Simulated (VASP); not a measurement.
Set up this calculation in VASP 6.6.1, as the native input.

```
Task                   : single point
Functional             : LDA
Potentials or basis    : VASP PAW LDA potentials, release 64 (V_sv, Co)
Cutoff                 : 600 eV
k mesh                 : 11 × 11 × 11
Occupations            : fermi-dirac, width 0.1 eV
Spin                   : collinear spin, ferromagnetic start
Starting moments       : [1.5, 2.5] μB
Dipole correction      : no
Further INCAR settings : ALGO = Normal; EDIFF = 1e-06; NBANDS = 22
```

The structure of VCo lies in POSCAR:

```
VCo
1.0
    2.8904280000      0.0000000000      0.0000000000
    0.0000000000      2.8904280000      0.0000000000
    0.0000000000      0.0000000000      2.8904280000
V Co
1 1
Direct
    0.0000000000      0.0000000000      0.0000000000
    0.5000000000      0.5000000000      0.5000000000
```

These files were run (other wordings do the same):

INCAR

```
SYSTEM = VCo
ALGO     = Normal         ! electronic algorithm
EDIFF    = 1E-6           ! SCF threshold, eV
ENCUT    = 600            ! plane-wave cutoff, eV
GGA      = CA             ! functional
GGA_COMPAT= .FALSE.      
ISIF     = 2              ! what is computed and relaxed
ISMEAR   = -1             ! smearing method
ISPIN    = 2              ! spin polarisation
LASPH    = .TRUE.         ! aspherical terms in the spheres
LCHARG   = .FALSE.        ! write CHGCAR
LMAXMIX  = 4              ! l up to which the mixer works
LORBIT   = 11             ! projections on sites
LREAL    = .FALSE.        ! projectors in reciprocal space
LWAVE    = .FALSE.        ! write WAVECAR
MAGMOM   = 1.5 2.5        ! initial moments
NBANDS   = 22             ! bands
NELM     = 200            ! most SCF steps
PREC     = Accurate       ! precision mode
SIGMA    = 0.1            ! smearing width, eV
```

KPOINTS

```
k-points
0
G
  11 11 11
  0 0 0
```

Potentials or basis: VASP PAW LDA potentials, release 64 (V_sv, Co).

The run is started by

```bash
$ cat potpaw_LDA.64/V_sv/POTCAR potpaw_LDA.64/Co/POTCAR > POTCAR
$ mpirun -np 1 vasp_std > vasp.out
```

It gave:

```yaml
Pressure: -15.3 GPa
Net_moment: 1.45 μB per cell
Site_moments: V +0.50; Co +0.91 μB
Valence_electrons_inside_the_program's_atomic_spheres: V 11.58; Co 8.38
```

Caveat: the cell stands under tension.

Run time: 44 s on 1 thread of Intel(R) Xeon(R) Processor (Emerald Rapids), with other jobs on the host, peak memory 0.17 GiB.
